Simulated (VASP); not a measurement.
Mg2BeS3: relaxation of cell and atoms with PBE

The system is Mg2BeS3.

```
Mg Be S
1.0
     4.22054    0.00000    0.00000
    -2.11027    3.65509    0.00000
     0.00000    0.00000    8.70396
Mg Be S
2 1 3
Cartesian
  0.0000 2.4367 8.5078
  2.1103 1.2184 8.5078
  0.0000 0.0000 6.5978
  2.1103 0.0000 1.2553
  -1.0551 1.8275 1.2553
  1.0551 1.8275 1.2553
```

The cell was generated, and may not be a known phase.

```json
{
 "Program": "VASP 6.6.1",
 "Task": "relaxation of cell and atoms",
 "Functional": "PBE",
 "Potentials or basis": "VASP PAW PBE potentials, release 64 (Mg, Be, S)",
 "Cutoff": "600 eV",
 "k mesh": "3 × 3 × 2",
 "Occupations": "gaussian, width 0.15 eV",
 "Spin": "no spin polarisation",
 "Dipole correction": "no",
 "Further INCAR settings": "ALGO = Normal; EDIFF = 1e-07; IBRION = 2; EDIFFG = -0.08; NSW = 36; ISIF = 3"
}
```

| Quantity | Value |
| --- | --- |
| Relaxed volume | 29.90 Å³/atom |
| Relaxed cell | a = 5.134 Å, b = 5.134 Å, c = 7.859 Å, α = 90.00°, β = 90.00°, γ = 120.00° |
| Space group after relaxing (to 0.1 Å) | P6mm (No. 183) |
| Energy gained by relaxing | 2918.8 meV/atom |
| Ionic steps | 19 |
| Pressure after relaxing | -0.3 GPa |
| Largest force after relaxing | 0.026 eV/Å |
| Band gap on the k mesh | zero (bands 12 and 13 overlap by 1.07 eV) |

Forces in eV/Å, atoms in the order of the input:
```
Mg   0.000  0.000 -0.022
Mg   0.000  0.000 -0.022
Be   0.000  0.000  0.026
S    0.000  0.000  0.006
S    0.000  0.000  0.006
S    0.000  0.000  0.006
```

Stress tensor (GPa, compression positive):
```
-0.41  0.00  0.00
 0.00 -0.41  0.00
 0.00  0.00 -0.13
```

Step by step:
```csv
step,energy change (eV),largest force (eV/Å),pressure (GPa),volume (Å³)
1,0.0000,21.3013,59.52,134.27
2,-11.5518,0.2623,-3.74,368.93
3,-12.1021,0.3517,-3.97,346.54
4,-12.6341,0.4362,-4.14,326.36
5,-15.5933,0.8214,-1.80,216.34
6,-15.3576,1.2759,6.56,172.07
7,-15.7814,0.9276,-0.21,201.34
8,-15.8098,1.0090,1.02,193.52
9,-15.8100,0.9946,0.78,194.86
10,-16.2135,1.0812,-0.40,199.46
11,-17.0387,0.8471,-2.81,210.70
12,-17.2775,0.5931,-1.47,197.99
13,-17.2842,0.5398,-1.10,195.61
14,-17.3703,0.5043,-0.43,189.33
15,-17.4157,0.4540,0.59,182.07
16,-17.4534,0.3953,0.03,183.06
17,-17.4616,0.3565,-0.35,183.81
18,-17.4916,0.2283,-0.35,182.18
19,-17.5125,0.0259,-0.32,179.39
```

Final structure:
```
Mg Be S
1.0
     5.13403    0.00000    0.00000
    -2.56701    4.44620    0.00000
     0.00000    0.00000    7.85866
Mg Be S
2 1 3
Direct
  0.33333 0.66667 0.89795
  0.66667 0.33333 0.89795
  0.00000 0.00000 0.82031
  0.50000 0.00000 0.17647
  0.00000 0.50000 0.17647
  0.50000 0.50000 0.17647
```

Levels at points of the mesh, in eV from the Fermi level:
| k point | band 9 | band 10 | band 11 | band 12 | band 13 | band 14 | band 15 | band 16 |
| --- | --- | --- | --- | --- | --- | --- | --- | --- |
| (0.00, 0.00, 0.00) | -1.79 | -1.79 | 1.03 | 1.03 | 1.53 | 2.40 | 2.80 | 3.28 |
| (0.00, 0.00, 0.50) | -1.79 | -1.79 | 1.01 | 1.01 | 1.05 | 2.69 | 3.36 | 3.36 |

It took 7.7 min on 1 thread of Intel Xeon 8481C (shared host), peak memory 0.31 GiB.

Caveat: the k points lie up to 0.47 Å⁻¹ apart in the final cell, too coarse for converged energies and pressures of a metal; the volume moved by over 15 % at a fixed basis, so the end points are rough.
